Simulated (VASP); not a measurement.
# SbAs in VASP: notebook

SbAs is run at these levels: PBE; tasks: single point, relaxation of cell and atoms.

Everything below comes from runs of VASP 6.6.1. Logs are shortened: lines on timing, memory, paths and dates and some standing lists are left out, and cuts for length are marked.

## (1) The cell of the first run

The cell holds a slab with vacuum, 2 atoms: a = 3.791 Å, b = 3.791 Å, c = 16.000 Å, α = 90.00°, β = 90.00°, γ = 90.00°.

## (2) Single point, PBE (plane stretched by 0.97)

The input, INCAR:

```
PREC = Accurate
ENCUT = 400
EDIFF = 1E-6
ISMEAR = -1
SIGMA = 0.02
LREAL = F
LASPH = T
NELM = 120
ALGO = Normal
ISIF = 2
LWAVE = F
LCHARG = T
LDIPOL = T
IDIPOL = 3
DIPOL = 0.5 0.5 0.500
GGA = PE
LELF = T
LVHAR = T
LVACPOTAV = T
NBANDS = 12
GGA_COMPAT = F
NELMDL = -8
```

The input, KPOINTS:

```
regular mesh
0
Gamma
  9 9 1
```

The input, POSCAR:

```
SbAs
1.0
    3.7910355582      0.0000000000      0.0000000000
    0.0000000000      3.7910355582      0.0000000000
    0.0000000000      0.0000000000     16.0000000000
As Sb
1 1
Direct
    0.0000000000      0.0000000000      0.5000000000
    0.5000000000      0.5000000000      0.5000000000
```

Potentials or basis: VASP PAW PBE potentials, release 64 (As, Sb).

The run is started by

```console
> cat potpaw_PBE.64/As/POTCAR potpaw_PBE.64/Sb/POTCAR > POTCAR
> mpirun -np 1 vasp_std > vasp.out
```

OUTCAR:

```text
PREC = Accurate
   ENCUT = 400
   EDIFF = 1E-6
   ISMEAR = -1
   LREAL = F
   LASPH = T
   NELM = 120
   ISIF = 2
   GGA = PE
   NELMDL = -8

 ion  position               nearest neighbor table
   1  0.000  0.000  0.500-   2 2.68   2 2.68   2 2.68   2 2.68
   2  0.500  0.500  0.500-   1 2.68   1 2.68   1 2.68   1 2.68

  LATTYP: Found a simple tetragonal cell.
 ALAT       =     3.7910355582
 C/A-ratio  =     4.2204827030

  Lattice vectors:

 A1 = (   3.7910355582,   0.0000000000,   0.0000000000)
 A2 = (   0.0000000000,   3.7910355582,   0.0000000000)
 A3 = (   0.0000000000,   0.0000000000,  16.0000000000)

Analysis of symmetry for initial positions (statically):
=====================================================================
 Subroutine PRICEL returns:
 Original cell was already a primitive cell.

 Routine SETGRP: Setting up the symmetry group for a
 simple tetragonal supercell.

 Subroutine GETGRP returns: Found 16 space group operations
 (whereof 16 operations were pure point group operations)
 out of a pool of 16 trial point group operations.

The static configuration has the point symmetry D_4h.

Analysis of symmetry for dynamics (positions and initial velocities):
=====================================================================
 Subroutine PRICEL returns:
 Original cell was already a primitive cell.

 Routine SETGRP: Setting up the symmetry group for a
 simple tetragonal supercell.

 Subroutine GETGRP returns: Found 16 space group operations
 (whereof 16 operations were pure point group operations)
 out of a pool of 16 trial point group operations.

The dynamic configuration has the point symmetry D_4h.

 Subroutine INISYM returns: Found 16 space group operations
 (whereof 16 operations are pure point group operations),
 and found     1 'primitive' translations

----------------------------------------------------------------------------------------

                                     Primitive cell

  volume of cell :     229.9512

  direct lattice vectors                    reciprocal lattice vectors
     3.791035558  0.000000000  0.000000000     0.263780169  0.000000000  0.000000000
     0.000000000  3.791035558  0.000000000     0.000000000  0.263780169  0.000000000
     0.000000000  0.000000000 16.000000000     0.000000000  0.000000000  0.062500000

  length of vectors
     3.791035558  3.791035558 16.000000000     0.263780169  0.263780169  0.062500000

  position of ions in fractional coordinates (direct lattice)
     0.000000000  0.000000000  0.500000000
     0.500000000  0.500000000  0.500000000

  ion indices of the primitive-cell ions
   primitive index   ion index
                 1           1
                 2           2

----------------------------------------------------------------------------------------

 KPOINTS: regular mesh

Automatic generation of k-mesh.
 Grid dimensions read from file:
 generate k-points for:    9    9    1

 Generating k-lattice:

  Cartesian coordinates                     Fractional coordinates (reciprocal lattice)
     0.029308908  0.000000000  0.000000000     0.111111111  0.000000000  0.000000000
     0.000000000  0.029308908  0.000000000     0.000000000  0.111111111  0.000000000
     0.000000000  0.000000000  0.062500000     0.000000000  0.000000000  1.000000000

  Length of vectors
     0.029308908  0.029308908  0.062500000

  Shift w.r.t. Gamma in fractional coordinates (k-lattice)
     0.000000000  0.000000000  0.000000000

 Subroutine IBZKPT returns following result:
 ===========================================

 Found     15 irreducible k-points:

 Following reciprocal coordinates:
            Coordinates               Weight
  0.000000  0.000000  0.000000      1.000000
  0.111111  0.000000  0.000000      4.000000
  0.222222  0.000000  0.000000      4.000000
  0.333333  0.000000  0.000000      4.000000
  0.444444  0.000000  0.000000      4.000000
  0.111111  0.111111  0.000000      4.000000
  0.222222  0.111111  0.000000      8.000000
  0.333333  0.111111  0.000000      8.000000
  0.444444  0.111111  0.000000      8.000000
  0.222222  0.222222  0.000000      4.000000
  0.333333  0.222222  0.000000      8.000000
  0.444444  0.222222  0.000000      8.000000
  0.333333  0.333333  0.000000      4.000000
  0.444444  0.333333  0.000000      8.000000
  0.444444  0.444444  0.000000      4.000000
   k-points           NKPTS =     15   k-points in BZ     NKDIM =     15   number of bands    NBANDS=     12
   number of dos      NEDOS =    301   number of ions     NIONS =      2
   total plane-waves  NPLWV =  84672
   dimension x,y,z NGX =    28 NGY =   28 NGZ =  108
   dimension x,y,z NGXF=    56 NGYF=   56 NGZF=  216
   ions per type =               1   1
   NGX,Y,Z   is equivalent  to a cutoff of  12.28, 12.28, 11.22 a.u.
   NGXF,Y,Z  is equivalent  to a cutoff of  24.56, 24.56, 22.44 a.u.
 SYSTEM =  unknown system
   PREC   = accura    normal or accurate (medium, high low for compatibility)
   ISTART =      0    job   : 0-new  1-cont  2-samecut
   ICHARG =      2    charge: 1-file 2-atom 10-const
   ISPIN  =      1    spin polarized calculation?
   LNONCOLLINEAR =      F non collinear calculations
   LSORBIT =      F    spin-orbit coupling
   LASPH  =      T    aspherical Exc in radial PAW
   ENCUT  =  400.0 eV  29.40 Ry    5.42 a.u.   6.18  6.18 26.09*2*pi/ulx,y,z
   NELM   =    120;   NELMIN=  2; NELMDL= -8     # of ELM steps
   EDIFF  = 0.1E-05   stopping-criterion for ELM
   LREAL  =      F    real-space projection
   EDIFFG = 0.1E-04   stopping-criterion for IOM
   NSW    =      0    number of steps for IOM
   IBRION =     -1    ionic relax: 0-MD 1-quasi-New 2-CG
   NFREE  =      0    steps in history (QN), initial steepest desc. (CG)
   ISIF   =      2    stress and relaxation
   ISYM   =      2    0-nonsym 1-usesym 2-fastsym
   POTIM  = 0.5000    time-step for ionic-motion
   TEBEG  =    0.0;   TEEND  =   0.0 temperature during run
   PSTRESS=    0.0 pullay stress
   NELECT =      10.0000    total number of electrons
   NUPDOWN=      -1.0000    fix difference up-down
   EMIN   =  10.00;   EMAX   =-10.00  energy-range for DOS
   EFERMI =   0.00;   METHOD = LEGACY
   ISMEAR =    -1;   SIGMA  =   0.02  broadening in eV -4-tet -1-fermi 0-gaus
   EFERMI_NEDOS =   21; number of points for ismear=-14 and -15
   IALGO  =     38    algorithm
   IMIX   =      4    mixing-type and parameters
     AMIX     =   0.40;   BMIX     =  1.00
     AMIX_MAG =   1.60;   BMIX_MAG =  1.00
  volume/ion in A,a.u.               =     114.98       775.89
  Fermi-wavevector in a.u.,A,eV,Ry     =   0.575700  1.087915  4.509386  0.331431
  Thomas-Fermi vector in A             =   1.617901
   LORBIT       =      0    0 simple, 1 ext, 2 COOP (PROOUT), +10 PAW based schemes
   GGA     = PE    functional components
   LHFCALC =     F    Hartree Fock is set to
   AEXX    =    0.0000 exact exchange contribution
   IVDW    =     0    specifies the selected vdW correction
   LEPSILON=     F    determine dielectric tensor
   LRPA    =     F    only Hartree local field effects (RPA)
 non-spin polarized calculation
  energy-cutoff  :      400.00
  volume of cell :      229.95
 maximum number of plane-waves:      4198
 NGX is ok and might be reduce to    28
   NGX = 13   NGY = 13   NGZ = 53

 number of electron      10.0000000 magnetization

 dipolmoment           0.000000      0.000000     -0.000000 electrons x Angstroem

 number of electron       9.9999999 magnetization

 dipolmoment           0.000000      0.000000      0.000000 electrons x Angstroem

 Free energy of the ion-electron system (eV)
  ---------------------------------------------------
  ext. energy  EPLUGINS =         0.00000000
  ---------------------------------------------------
  free energy    TOTEN  =        -7.66463354 eV

  energy without entropy =       -7.66185330  energy(sigma->0) =       -7.66324342

 E-fermi :  -2.3204     XC(G=0):  -2.8750

 val. band max:       -2.4550800957   @ k =   0.3333   0.0000   0.0000
 cond. band min:      -2.3203437619   @ k =   0.4444   0.3333   0.0000
 fundamental gap:      0.1347363338
 Fermi energy:        -2.3203593809

 k-point     1 :       0.0000    0.0000    0.0000
  band No.  band energies     occupation
      1     -15.6896      2.00000
      2      -7.0534      2.00000
      3      -5.8802      2.00000
      4      -5.3630      2.00000
      5      -5.3630      2.00000
      6       0.8185      0.00000
      7       0.9625      0.00000
      8       1.3231      0.00000
      9       2.2845      0.00000
     10       2.7039      0.00000
     11       4.3978      0.00000
     12       4.3978      0.00000

 k-point     2 :       0.1111    0.0000    0.0000
  band No.  band energies     occupation
      1     -15.5664      2.00000
      2      -8.0680      2.00000
      3      -5.7530      2.00000
      4      -5.2108      2.00000
      5      -4.5287      2.00000
      6       0.4586      0.00000
      7       1.0885      0.00000
      8       1.8132      0.00000
      9       2.3965      0.00000
     10       2.8317      0.00000
     11       3.3666      0.00000
     12       3.8128      0.00000

 k-point     3 :       0.2222    0.0000    0.0000
  band No.  band energies     occupation
      1     -15.1998      2.00000
      2      -9.6128      2.00000
      3      -5.3743      2.00000
      4      -4.7588      2.00000
      5      -3.4390      2.00000
      6      -0.4820      0.00000
      7       1.4578      0.00000
      8       1.6482      0.00000
      9       2.2683      0.00000
     10       2.7589      0.00000
     11       3.2228      0.00000
     12       3.5553      0.00000

 k-point     4 :       0.3333    0.0000    0.0000
  band No.  band energies     occupation
      1     -14.6049      2.00000
      2     -11.0777      2.00000
      3      -4.7535      2.00000
      4      -4.0257      2.00000
      5      -2.4551      1.99763
      6      -1.6692      0.00000
      7      -0.0219      0.00000
      8       0.9881      0.00000
      9       2.1148      0.00000
     10       3.3794      0.00000
     11       3.8620      0.00000
     12       5.2404      0.00000

 k-point     5 :       0.4444    0.0000    0.0000
  band No.  band energies     occupation
      1     -13.8770      2.00000
      2     -12.2580      2.00000
      3      -3.9135      2.00000
      4      -3.1000      2.00000
      5      -2.8403      2.00000
      6      -1.4747      0.00000
      7      -1.4318      0.00000
      8      -0.2351      0.00000
      9       2.9879      0.00000
     10       4.1127      0.00000
     11       4.2367      0.00000
     12       4.7609      0.00000
[... 93 lines left out ...]
      1     -13.4497      2.00000
      2     -11.8117      2.00000
      3      -6.2475      2.00000
      4      -4.9964      2.00000
      5      -3.5429      2.00000
      6      -2.5609      1.99999
      7       2.4256      0.00000
      8       3.4495      0.00000
      9       3.8593      0.00000
     10       3.9330      0.00000
     11       4.4724      0.00000
     12       4.7719      0.00000

 k-point    13 :       0.3333    0.3333    0.0000
  band No.  band energies     occupation
      1     -13.5871      2.00000
      2     -10.8743      2.00000
      3      -7.8013      2.00000
      4      -5.2732      2.00000
      5      -3.7845      2.00000
      6      -1.8412      0.00000
      7       2.8960      0.00000
      8       2.9227      0.00000
      9       3.5866      0.00000
     10       4.1688      0.00000
     11       5.0251      0.00000
     12       5.1725      0.00000

 k-point    14 :       0.4444    0.3333    0.0000
  band No.  band energies     occupation
      1     -12.9860      2.00000
      2     -11.3338      2.00000
      3      -7.6217      2.00000
      4      -6.6232      2.00000
      5      -3.1502      2.00000
      6      -2.3203      0.99961
      7       2.9104      0.00000
      8       3.5416      0.00000
      9       3.9562      0.00000
     10       4.8783      0.00000
     11       5.0684      0.00000
     12       5.6343      0.00000

 k-point    15 :       0.4444    0.4444    0.0000
  band No.  band energies     occupation
      1     -12.5645      2.00000
      2     -10.9356      2.00000
      3      -8.2754      2.00000
      4      -7.8317      2.00000
      5      -2.7954      2.00000
      6      -2.1914      0.00316
      7       2.4273      0.00000
      8       2.6859      0.00000
      9       4.8892      0.00000
     10       5.8920      0.00000
     11       6.0359      0.00000
     12       6.5201      0.00000

------------------------ aborting loop because EDIFF is reached ----------------------------------------

  FORCE on cell =-STRESS in cart. coord.  units (eV):
  Direction    XX          YY          ZZ          XY          YZ          ZX
  --------------------------------------------------------------------------------------
  -------------------------------------------------------------------------------------
  Total        2.5612469      2.5612469     -0.0058542      0.0000000      0.0000000      0.0000000
  in kB       17.8454017     17.8454017     -0.0407888      0.0000000      0.0000000      0.0000000
  external PRESSURE =      11.8833382 kB  Pullay stress =       0.0000000 kB

 VOLUME and BASIS-vectors are now :
 -----------------------------------------------------------------------------
  energy-cutoff  :      400.00
  volume of cell :      229.95
      direct lattice vectors                 reciprocal lattice vectors
     3.791035558  0.000000000  0.000000000     0.263780169  0.000000000  0.000000000
     0.000000000  3.791035558  0.000000000     0.000000000  0.263780169  0.000000000
     0.000000000  0.000000000 16.000000000     0.000000000  0.000000000  0.062500000

 POSITION                                       TOTAL-FORCE (eV/Angst)
 -----------------------------------------------------------------------------------
      0.00000      0.00000      8.00000         0.000000      0.000000      0.000000
      1.89552      1.89552      8.00000         0.000000      0.000000      0.000000
 -----------------------------------------------------------------------------------
    total drift:                               -0.000000     -0.000000      0.000000

  FREE ENERGIE OF THE ION-ELECTRON SYSTEM (eV)
  ---------------------------------------------------
  free  energy   TOTEN  =        -7.6646335381 eV

  energy  without entropy=       -7.6618533044  energy(sigma->0) =       -7.66324342

 vacuum level on the upper side and lower side of the slab         2.422         2.422
```

It took 52 s on 1 thread of Intel Xeon 8481C, shared host; peak memory 0.27 GiB.

Results:

```yaml
Free_energy: -7.6646 eV
Band_gap_on_the_k_mesh: zero (bands 5 and 6 overlap by 1.03 eV)
```

Caveat: the cell differs from its parent crystal (plane stretched by 0.97); spin-orbit coupling is left out, which moves the levels of the heavy elements.

[end of part 1 of 2]

The gap in the log of VASP goes by the Fermi energy; the results here count the filled bands.